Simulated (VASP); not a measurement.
Runs of VASP 6.6.1 on GdN. It takes space group Fm-3m (No. 225, cubic). Conventional cell: a = 4.999 Å, b = 4.999 Å, c = 4.999 Å, α = 90.00°, β = 90.00°, γ = 90.00°. Gd (site symmetry m-3m) has 6 N at 2.50 Å within 3.3 Å. Within 3.3 Å of N (site symmetry m-3m) lie 6 Gd at 2.50 Å. 

```csv
spin,fixed moment (μB),gap on the mesh (eV),pressure (GPa),moment (μB)
"collinear, ferromagnetic start",3.5,-,-5.6,3.50
collinear,-,none,-5.1,7.00
"collinear, zero start",0.0,-,-6.2,0.00
"collinear, ferromagnetic start",-,none,(a),7.00
```

Alike in all rows: task single point; level PBEsol+U; potentials or basis VASP PAW PBE potentials, release 64 (Gd, N); Gd f U = 5.0 eV, J = 0.9 eV; cell as given; k mesh 7 × 7 × 7; cutoff (eV) 600; smearing gaussian 0.05 eV.

Q: Estimate the missing entries.

A: (a) -5.2.

Caveats: the cell stands under tension; the PAW data sets were made with another functional, which shifts forces and pressure a little; spin-orbit coupling is left out, which moves the levels of the heavy elements; a cell with one magnetic atom can't hold antiferromagnetic order, which such compounds often take (at least some runs); the total moment is fixed, so each spin has its own Fermi level and the state may be an excited one (at least some runs); the total moment is fixed, so each spin has its own Fermi level (at least some runs).

A k mesh can miss the band edges, and the runs leave out spin-orbit coupling on Gd.

A gap of «none» marks levels without a gap at the run's occupations.

Run times: 4 timed runs behind this (PBEsol+U single point; inputs of 2 atoms) took 24 s to 14 min of wall time each, on one MPI rank of Intel Xeon (Emerald Rapids) or Intel Xeon 8481C. Launch command: `mpirun -np 1 vasp_std > vasp.out`. The hosts were shared, so the times are rough.
